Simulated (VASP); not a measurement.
# ZrInSe3 (P6_3/mmc) in VASP: single point with PBE

Aim: the single point of ZrInSe3 with PBE.

Program: VASP 6.6.1. These are calculated values, not measurements. Logs are shortened: lines on timing, memory, paths and dates and some standing lists are left out, and cuts for length are marked.

## 1. The cell of the first run

It takes space group P6_3/mmc (No. 194, hexagonal). Conventional cell: a = 7.087 Å, b = 7.087 Å, c = 6.678 Å, α = 90.00°, β = 90.00°, γ = 120.00°. Within 3.6 Å of Zr (site symmetry -3m) lie 6 Se at 2.70 Å and 2 Zr at 3.34 Å. Within 4.7 Å of In (site symmetry -6m2) lie 12 Se at 3.54 to 3.88 Å and 6 Zr at 4.42 Å. Within 3.7 Å of Se (site symmetry mm2) lie 2 Zr at 2.70 Å and 4 Se at 3.41 to 3.68 Å and 2 In at 3.54 Å.

## 2. Single point, PBE

INCAR reads:

```
  ALGO = Normal
  EDIFF = 1E-6
  ENCUT = 500
  GGA = PE
  GGA_COMPAT = False
  ISIF = 2
  ISMEAR = 0
  LASPH = True
  LCHARG = False
  LREAL = False
  LWAVE = False
  NBANDS = 54
  NELM = 120
  PREC = Accurate
  SIGMA = 0.15
```

KPOINTS reads:

```
k-points
0
Gamma
  2 2 2
```

POSCAR reads:

```
ZrInSe3
1.0
    7.0871189907      0.0000000000      0.0000000000
   -3.5435594953      6.1376250856      0.0000000000
    0.0000000000      0.0000000000      6.6782878216
Zr In Se
2 2 6
Direct
    0.0000000000      0.0000000000      0.0000000000
    0.0000000000      0.0000000000      0.5000000000
    0.3333333333      0.6666666667      0.7500000000
    0.6666666667      0.3333333333      0.2500000000
    0.8270313949      0.6540627898      0.7500000000
    0.6540627898      0.8270313949      0.2500000000
    0.1729686051      0.3459372102      0.2500000000
    0.8270313949      0.1729686051      0.7500000000
    0.1729686051      0.8270313949      0.2500000000
    0.3459372102      0.1729686051      0.7500000000
```

Potentials or basis: VASP PAW PBE potentials, release 64 (Zr_sv, In_d, Se).

The run is started by

```
> cat potpaw_PBE.64/Zr_sv/POTCAR potpaw_PBE.64/In_d/POTCAR potpaw_PBE.64/Se/POTCAR > POTCAR
> mpirun -np 1 vasp_std > vasp.out
```

OUTCAR:

```text
EDIFF = 1E-6
   ENCUT = 500
   GGA = PE
   ISIF = 2
   ISMEAR = 0
   LASPH = True
   LREAL = False
   NELM = 120
   PREC = Accurate

 ion  position               nearest neighbor table
   1  0.000  0.000  0.000-   8 2.70   9 2.70   5 2.70   7 2.70   6 2.70  10 2.70   2 3.34   2 3.34

   2  0.000  0.000  0.500-   8 2.70   9 2.70   5 2.70   7 2.70   6 2.70  10 2.70   1 3.34   1 3.34

   3  0.333  0.667  0.750-
   4  0.667  0.333  0.250-
   5  0.827  0.654  0.750-   1 2.70   2 2.70
   6  0.654  0.827  0.250-   1 2.70   2 2.70
   7  0.173  0.346  0.250-   1 2.70   2 2.70
   8  0.827  0.173  0.750-   1 2.70   2 2.70
   9  0.173  0.827  0.250-   1 2.70   2 2.70
  10  0.346  0.173  0.750-   1 2.70   2 2.70

  LATTYP: Found a hexagonal cell.
 ALAT       =     7.0871189907
 C/A-ratio  =     0.9423134888

  Lattice vectors:

 A1 = (   7.0871189907,   0.0000000000,   0.0000000000)
 A2 = (  -3.5435594953,   6.1376250856,   0.0000000000)
 A3 = (   0.0000000000,   0.0000000000,   6.6782878216)

Analysis of symmetry for initial positions (statically):
=====================================================================
 Subroutine PRICEL returns:
 Original cell was already a primitive cell.

 Routine SETGRP: Setting up the symmetry group for a
 hexagonal supercell.

 Subroutine GETGRP returns: Found 24 space group operations
 (whereof 12 operations were pure point group operations)
 out of a pool of 24 trial point group operations.

The static configuration has the point symmetry D_3d.
 The point group associated with its full space group is D_6h.

Analysis of symmetry for dynamics (positions and initial velocities):
=====================================================================
 Subroutine PRICEL returns:
 Original cell was already a primitive cell.

 Routine SETGRP: Setting up the symmetry group for a
 hexagonal supercell.

 Subroutine GETGRP returns: Found 24 space group operations
 (whereof 12 operations were pure point group operations)
 out of a pool of 24 trial point group operations.

The dynamic configuration has the point symmetry D_3d.
 The point group associated with its full space group is D_6h.

 Subroutine INISYM returns: Found 24 space group operations
 (whereof 12 operations are pure point group operations),
 and found     1 'primitive' translations

----------------------------------------------------------------------------------------

                                     Primitive cell

  volume of cell :     290.4927

  direct lattice vectors                    reciprocal lattice vectors
     7.087118991  0.000000000  0.000000000     0.141101060  0.081464735  0.000000000
    -3.543559495  6.137625086  0.000000000     0.000000000  0.162929470  0.000000000
     0.000000000  0.000000000  6.678287822     0.000000000  0.000000000  0.149738979

  length of vectors
     7.087118991  7.087118991  6.678287822     0.162929470  0.162929470  0.149738979

  position of ions in fractional coordinates (direct lattice)
     0.000000000  0.000000000  0.000000000
     0.000000000  0.000000000  0.500000000
     0.333333333  0.666666667  0.750000000
     0.666666667  0.333333333  0.250000000
     0.827031395  0.654062790  0.750000000
     0.654062790  0.827031395  0.250000000
     0.172968605  0.345937210  0.250000000
     0.827031395  0.172968605  0.750000000
     0.172968605  0.827031395  0.250000000
     0.345937210  0.172968605  0.750000000

  ion indices of the primitive-cell ions
   primitive index   ion index
                 1           1
                 2           2
                 3           3
                 4           4
                 5           5
                 6           6
                 7           7
                 8           8
                 9           9
                10          10

----------------------------------------------------------------------------------------

 KPOINTS: k-points

Automatic generation of k-mesh.
 Grid dimensions read from file:
 generate k-points for:    2    2    2

 Generating k-lattice:

  Cartesian coordinates                     Fractional coordinates (reciprocal lattice)
     0.070550530  0.040732367  0.000000000     0.500000000  0.000000000  0.000000000
     0.000000000  0.081464735  0.000000000     0.000000000  0.500000000  0.000000000
     0.000000000  0.000000000  0.074869490     0.000000000  0.000000000  0.500000000

  Length of vectors
     0.081464735  0.081464735  0.074869490

  Shift w.r.t. Gamma in fractional coordinates (k-lattice)
     0.000000000  0.000000000  0.000000000

 Subroutine IBZKPT returns following result:
 ===========================================

 Found      4 irreducible k-points:

 Following reciprocal coordinates:
            Coordinates               Weight
  0.000000  0.000000  0.000000      1.000000
  0.500000  0.000000  0.000000      3.000000
  0.000000  0.000000  0.500000      1.000000
  0.500000  0.000000  0.500000      3.000000
   k-points           NKPTS =      4   k-points in BZ     NKDIM =      4   number of bands    NBANDS=     54
   number of dos      NEDOS =    301   number of ions     NIONS =     10
   total plane-waves  NPLWV = 145800
   dimension x,y,z NGX =    54 NGY =   54 NGZ =   50
   dimension x,y,z NGXF=   108 NGYF=  108 NGZF=  100
   ions per type =               2   2   6
   NGX,Y,Z   is equivalent  to a cutoff of  12.67, 12.67, 12.45 a.u.
   NGXF,Y,Z  is equivalent  to a cutoff of  25.33, 25.33, 24.89 a.u.
 SYSTEM =  unknown system
   PREC   = accura    normal or accurate (medium, high low for compatibility)
   ISTART =      0    job   : 0-new  1-cont  2-samecut
   ICHARG =      2    charge: 1-file 2-atom 10-const
   ISPIN  =      1    spin polarized calculation?
   LNONCOLLINEAR =      F non collinear calculations
   LSORBIT =      F    spin-orbit coupling
   LASPH  =      T    aspherical Exc in radial PAW
   ENCUT  =  500.0 eV  36.75 Ry    6.06 a.u.  12.92 12.92 12.18*2*pi/ulx,y,z
   NELM   =    120;   NELMIN=  2; NELMDL= -5     # of ELM steps
   EDIFF  = 0.1E-05   stopping-criterion for ELM
   LREAL  =      F    real-space projection
[... 7 lines left out ...]
   TEBEG  =    0.0;   TEEND  =   0.0 temperature during run
   PSTRESS=    0.0 pullay stress
   NELECT =      86.0000    total number of electrons
   NUPDOWN=      -1.0000    fix difference up-down
   EMIN   =  10.00;   EMAX   =-10.00  energy-range for DOS
   EFERMI =   0.00;   METHOD = LEGACY
   ISMEAR =     0;   SIGMA  =   0.15  broadening in eV -4-tet -1-fermi 0-gaus
   EFERMI_NEDOS =   21; number of points for ismear=-14 and -15
   IALGO  =     38    algorithm
   IMIX   =      4    mixing-type and parameters
     AMIX     =   0.40;   BMIX     =  1.00
     AMIX_MAG =   1.60;   BMIX_MAG =  1.00
  volume/ion in A,a.u.               =      29.05       196.03
  Fermi-wavevector in a.u.,A,eV,Ry     =   1.091095  2.061871 16.197578  1.190488
  Thomas-Fermi vector in A             =   2.227333
   LORBIT       =      0    0 simple, 1 ext, 2 COOP (PROOUT), +10 PAW based schemes
   GGA     = PE    functional components
   LHFCALC =     F    Hartree Fock is set to
   AEXX    =    0.0000 exact exchange contribution
   IVDW    =     0    specifies the selected vdW correction
   LEPSILON=     F    determine dielectric tensor
   LRPA    =     F    only Hartree local field effects (RPA)
 non-spin polarized calculation
 Gauss-broadening in eV      SIGMA  =   0.15
  energy-cutoff  :      500.00
  volume of cell :      290.49
 maximum number of plane-waves:      7390
 NGX is ok and might be reduce to    54

 number of electron      85.9999995 magnetization

 Free energy of the ion-electron system (eV)
  ---------------------------------------------------
  ext. energy  EPLUGINS =         0.00000000
  ---------------------------------------------------
  free energy    TOTEN  =       -49.90563518 eV

  energy without entropy =      -49.73559766  energy(sigma->0) =      -49.82061642

 E-fermi :   3.4922     XC(G=0):  -9.0344

 val. band max:        3.4781788458   @ k =   0.0000   0.0000   0.5000
 cond. band min:       3.5334914228   @ k =   0.0000   0.0000   0.0000
 fundamental gap:      0.0553125770
 Fermi energy:         3.4922080513

 k-point     1 :       0.0000    0.0000    0.0000
  band No.  band energies     occupation
      1     -45.8125      2.00000
      2     -45.7824      2.00000
      3     -24.0434      2.00000
      4     -23.8537      2.00000
      5     -23.8537      2.00000
      6     -23.7929      2.00000
[... 46 lines left out ...]
     53       7.5320      0.00000
     54       7.8490      0.00000

 k-point     2 :       0.5000    0.0000    0.0000
  band No.  band energies     occupation
      1     -45.8125      2.00000
      2     -45.7824      2.00000
      3     -24.0434      2.00000
      4     -23.8538      2.00000
      5     -23.8537      2.00000
      6     -23.7929      2.00000
[... 46 lines left out ...]
     53       6.9691      0.00000
     54       7.4992      0.00000

 k-point     3 :       0.0000    0.0000    0.5000
  band No.  band energies     occupation
      1     -45.7975      2.00000
      2     -45.7975      2.00000
      3     -23.8504      2.00000
      4     -23.8504      2.00000
      5     -23.8234      2.00000
      6     -23.8234      2.00000
[... 46 lines left out ...]
     53       8.0117      0.00000
     54       8.0121      0.00000

 k-point     4 :       0.5000    0.0000    0.5000
  band No.  band energies     occupation
      1     -45.7975      2.00000
      2     -45.7975      2.00000
      3     -23.8504      2.00000
      4     -23.8504      2.00000
      5     -23.8235      2.00000
      6     -23.8235      2.00000
[... 46 lines left out ...]
     53       6.4748      0.00000
     54       6.4748      0.00000

------------------------ aborting loop because EDIFF is reached ----------------------------------------

  FORCE on cell =-STRESS in cart. coord.  units (eV):
  Direction    XX          YY          ZZ          XY          YZ          ZX
  --------------------------------------------------------------------------------------
  -------------------------------------------------------------------------------------
  Total        0.3520504      0.3520504      0.5017112      0.0000000      0.0000000      0.0000000
  in kB        1.9416917      1.9416917      2.7671277      0.0000000      0.0000000      0.0000000
  external PRESSURE =       2.2168370 kB  Pullay stress =       0.0000000 kB

 VOLUME and BASIS-vectors are now :
 -----------------------------------------------------------------------------
  energy-cutoff  :      500.00
  volume of cell :      290.49
      direct lattice vectors                 reciprocal lattice vectors
     7.087118991  0.000000000  0.000000000     0.141101060  0.081464735  0.000000000
    -3.543559495  6.137625086  0.000000000     0.000000000  0.162929470  0.000000000
     0.000000000  0.000000000  6.678287822     0.000000000  0.000000000  0.149738979

 POSITION                                       TOTAL-FORCE (eV/Angst)
 -----------------------------------------------------------------------------------
      0.00000      0.00000      0.00000         0.000000      0.000000      0.000000
      0.00000      0.00000      3.33914         0.000000      0.000000      0.000000
     -0.00000      4.09175      5.00872         0.000000      0.000000     -0.000000
      3.54356      2.04588      1.66957         0.000000      0.000000      0.000000
      3.54356      4.01439      5.00872         0.000000      0.025074     -0.000000
      1.70479      5.07601      1.66957         0.021715      0.012537     -0.000000
      0.00000      2.12323      1.66957        -0.000000     -0.025074      0.000000
      5.24835      1.06162      5.00872         0.021715     -0.012537      0.000000
     -1.70479      5.07601      1.66957        -0.021715      0.012537      0.000000
      1.83877      1.06162      5.00872        -0.021715     -0.012537      0.000000
 -----------------------------------------------------------------------------------
    total drift:                                0.000000     -0.000000     -0.000000

  FREE ENERGIE OF THE ION-ELECTRON SYSTEM (eV)
  ---------------------------------------------------
  free  energy   TOTEN  =       -49.9056351804 eV

  energy  without entropy=      -49.7355976632  energy(sigma->0) =      -49.82061642
```

Run time: 97 s. Hardware: 1 thread of AMD EPYC (Zen 3), shared host; peak memory 0.36 GiB.

Results:

```yaml
Free_energy: -49.9056 eV
Pressure: 0.2 GPa
Largest_force: 0.025 eV/Å
Band_gap_on_the_k_mesh: zero (bands 43 and 44 overlap by 0.11 eV)
```

Forces on the atoms (eV/Å):
```
Zr   0.000  0.000  0.000
Zr   0.000  0.000  0.000
In   0.000  0.000  0.000
In   0.000  0.000  0.000
Se   0.000  0.025  0.000
Se   0.022  0.013  0.000
Se   0.000 -0.025  0.000
Se   0.022 -0.013  0.000
Se  -0.022  0.013  0.000
Se  -0.022 -0.013  0.000
```

Stress tensor (GPa, compression positive):
```
0.19 0.00 0.00
0.00 0.19 0.00
0.00 0.00 0.28
```

Caveat: the k points lie up to 0.51 Å⁻¹ apart; spin-orbit coupling is left out, which moves the levels of the heavy elements.

The gap in the log of VASP goes by the Fermi energy; the results here count the filled bands.